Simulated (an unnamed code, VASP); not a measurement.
# One calculation of ZnPtC6N6, two programs

The input INCAR:

```
SYSTEM = ZnPtC6N6
ALGO = Normal ; EDIFF = 1E-8
ENCUT = 520 ; GGA = PE
ISIF = 2 ; ISMEAR = -1
LASPH = .True. ; LCHARG = .False.
LDAU = .True. ; LDAUJ = 0 0 0 0
LDAUL = -1 2 -1 -1 ; LDAUPRINT = 1
LDAUTYPE = 2 ; LDAUU = 0 6 0 0
LEFG = .True. ; LMAXMIX = 4
LREAL = .False. ; LWAVE = .False.
NBANDS = 51 ; NELM = 150
PREC = Accurate ; SIGMA = 0.05
```

KPOINTS

```
k-points
0
Gamma
  5 5 5
  0 0 0
```

The input POSCAR:

```
ZnPtC6N6
1.0
    0.0000000000      5.2620500000      5.2620500000
    5.2620500000      0.0000000000      5.2620500000
    5.2620500000      5.2620500000      0.0000000000
Zn Pt C N
1 1 6 6
Direct
    0.5000000000      0.5000000000      0.5000000000
    0.0000000000      0.0000000000      0.0000000000
    0.1902259188      0.1902259188      0.8097740812
    0.8097740812      0.8097740812      0.1902259188
    0.8097740812      0.1902259188      0.1902259188
    0.1902259188      0.8097740812      0.8097740812
    0.1902259188      0.8097740812      0.1902259188
    0.8097740812      0.1902259188      0.8097740812
    0.3000704348      0.3000704348      0.6999295652
    0.6999295652      0.6999295652      0.3000704348
    0.6999295652      0.3000704348      0.3000704348
    0.3000704348      0.6999295652      0.6999295652
    0.3000704348      0.6999295652      0.3000704348
    0.6999295652      0.3000704348      0.6999295652
```

Input for the unnamed code:

```yaml
crystal:
  lattice:
    - [0.0, 5.26205, 5.26205]
    - [5.26205, 0.0, 5.26205]
    - [5.26205, 5.26205, 0.0]
  atoms:
    - { symbol: Zn, position: [0.5, 0.5, 0.5] }
    - { symbol: Pt, position: [0.0, 0.0, 0.0] }
    - { symbol: C, position: [0.1902259188, 0.1902259188, 0.8097740812] }
    - { symbol: C, position: [0.8097740812, 0.8097740812, 0.1902259188] }
    - { symbol: C, position: [0.8097740812, 0.1902259188, 0.1902259188] }
    - { symbol: C, position: [0.1902259188, 0.8097740812, 0.8097740812] }
    - { symbol: C, position: [0.1902259188, 0.8097740812, 0.1902259188] }
    - { symbol: C, position: [0.8097740812, 0.1902259188, 0.8097740812] }
    - { symbol: "N", position: [0.3000704348, 0.3000704348, 0.6999295652] }
    - { symbol: "N", position: [0.6999295652, 0.6999295652, 0.3000704348] }
    - { symbol: "N", position: [0.6999295652, 0.3000704348, 0.3000704348] }
    - { symbol: "N", position: [0.3000704348, 0.6999295652, 0.6999295652] }
    - { symbol: "N", position: [0.3000704348, 0.6999295652, 0.3000704348] }
    - { symbol: "N", position: [0.6999295652, 0.3000704348, 0.6999295652] }
kpoints:
  mp_grid: { grid: [5, 5, 5] }
scf:
  occupations: { method: fermi_dirac, width: 0.05 }
hamiltonian:
  xc: pbe
  pseudopotentials: { kind: paw }
  hubbard: { sites: [{ species: Pt, l: d, u_eff: 6.0 }], double_counting: fll }
output:
  forces: true
  stress: true
  populations: true
  efg:
    quadrupole_moments_barn: { Zn: 0.122, "N": 0.02044 }
    contact_densities: true
```

Alike in both runs: task electric field gradients; functional PBE; k mesh 5 × 5 × 5; occupations fermi-dirac, width 0.05 eV; no spin polarisation; Hubbard terms Pt d U = 6.0 eV.

|  | VASP | unnamed code |
| --- | --- | --- |
| version | VASP 6.6.1 | unnamed code |
| potentials or method | VASP PAW PBE potentials, release 64 (Zn, Pt, C, N) | plane-wave PAW, scalar-relativistic |
| plane-wave cutoff (eV) | 520 | 420 |
| valence electrons in the cell | 76 | 84 |

The unnamed code gave:

* gap on the k mesh at the Fermi level (eV): 5.16
* pressure (GPa): 2.6
* rms of the force components (eV/Å): 0.169
* size of Vzz on the site where it differs most (V/Å²): 38.5

**Question.** Estimate VASP's values.

**Answer.** gap on the k mesh at the Fermi level (eV): 4.87; pressure (GPa): 1.5; rms of the force components (eV/Å): 0.359; size of Vzz on the site where it differs most (V/Å²): 51.3.

The programs project onto different local orbitals, so the same U acts differently, and such runs can settle in different states. Atom by atom the forces differ by 0.527 eV/Å (rms over components). VASP's potentials hold 76 valence electrons a cell and the unnamed code's 84, so a difference there can come from the potentials and not from the codes.

Neither program's run includes spin-orbit coupling. Noted on VASP's run: the standard files for N, O and F lose accuracy on very short bonds.

Run times:

|  | unnamed code | VASP |
| --- | --- | --- |
| wall time | 26 s | not given |
| run on | 1 thread | 1 core |
| processor | Arm Neoverse V1 | Intel Xeon Platinum 8259CL (Skylake/Cascade Lake) |
| launch command | `dft run input.yaml --threads 1 --pin off --max-ram 3072MiB --backend cpu --events-out ev --progress --plain --runs-dir out` | `mpirun -np 1 vasp_std > vasp.out` |

Each run was timed once on a shared host, so it is rough. A time includes anything else that the run computed. The unnamed code was a development build.
